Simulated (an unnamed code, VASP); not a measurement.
## Se: VASP beside the unnamed code

INCAR

```
  PREC = Accurate
  ENCUT = 520
  EDIFF = 1E-6
  ISMEAR = 0
  SIGMA = 0.03
  LREAL = F
  LASPH = T
  NELM = 80
  ALGO = Normal
  ISIF = 2
  LWAVE = F
  LCHARG = F
  GGA = PS
  IVDW = 12
  NBANDS = 16
```

KPOINTS

```
regular mesh
0
Gamma
  12 12 8
```

File POSCAR:

```
Se
1.0
    3.8854949922      0.0000000000      0.0000000000
   -1.9427474961      3.3649373695      0.0000000000
    0.0000000000      0.0000000000      5.1396971945
Se
3
Direct
    0.2181741568      0.0000000000      0.3333333333
    0.0000000000      0.2181741568      0.6666666667
    0.7818258432      0.7818258432      0.0000000000
```

Input for the unnamed code:

```yaml
crystal:
  lattice:
    - [3.8854949922, 0.0, 0.0]
    - [-1.9427474961, 3.3649373695, 0.0]
    - [0.0, 0.0, 5.1396971945]
  atoms:
    - { symbol: Se, position: [0.2181741568, 0.0, 0.3333333333] }
    - { symbol: Se, position: [0.0, 0.2181741568, 0.6666666667] }
    - { symbol: Se, position: [0.7818258432, 0.7818258432, 0.0] }
basis:
  ecutwfc: 420
kpoints:
  mp_grid: { grid: [12, 12, 8] }
hamiltonian:
  xc: pbesol
  dispersion: d3bj
scf:
  occupations: { method: gaussian, width: 0.03 }
output:
  forces: true
  stress: true
  eigenvalues: true
```

Alike in both runs: task single point; functional PBEsol; dispersion D3(BJ); k mesh 12 × 12 × 8; occupations gaussian, width 0.03 eV; no spin polarisation.

|  | VASP | unnamed code |
| --- | --- | --- |
| version | VASP 6.6.1 | unnamed code |
| potentials or method | VASP PAW PBE potentials, release 64 (Se) | scalar-relativistic, plane waves, PAW |
| plane-wave cutoff (eV) | 520 | 420 |
| valence electrons in the cell | 18 | 48 |

```csv
,VASP,unnamed code,unnamed code less VASP
gap on the k mesh at the Fermi level (eV),none,none,-
pressure (GPa),11.2,10.7,-0.43
"traceless stress, the component that is largest in VASP (GPa)",5.07,4.76,-0.312
rms of the force components (eV/Å),1.524,1.480,-0.0441
```

VASP's potentials were made for PBE, not for PBEsol. Atom by atom the forces differ by 0.044 eV/Å (rms over components). A gap of «none» marks a metal or a gap that the smearing closes. VASP's potentials hold 18 valence electrons a cell and the unnamed code's 48, so a difference there can come from the potentials and not from the codes.

Run times:

|  | VASP | unnamed code |
| --- | --- | --- |
| wall time | not given | 8.6 s |
| run on | 1 core | 1 thread |
| processor | Intel Xeon 6975P-C (Granite Rapids) | Intel Xeon 6975P-C (Granite Rapids) |
| launch command | `mpirun -np 1 vasp_std > vasp.out` | `dft run input.yaml --threads 1 --pin off --max-ram 2048MiB --backend cpu --events-out ev --progress --plain --runs-dir out` |

Each time is that of a single run on a shared host, so it is rough. A time includes anything else that the run computed. The unnamed code was a development build. These times show the scale of the cost.
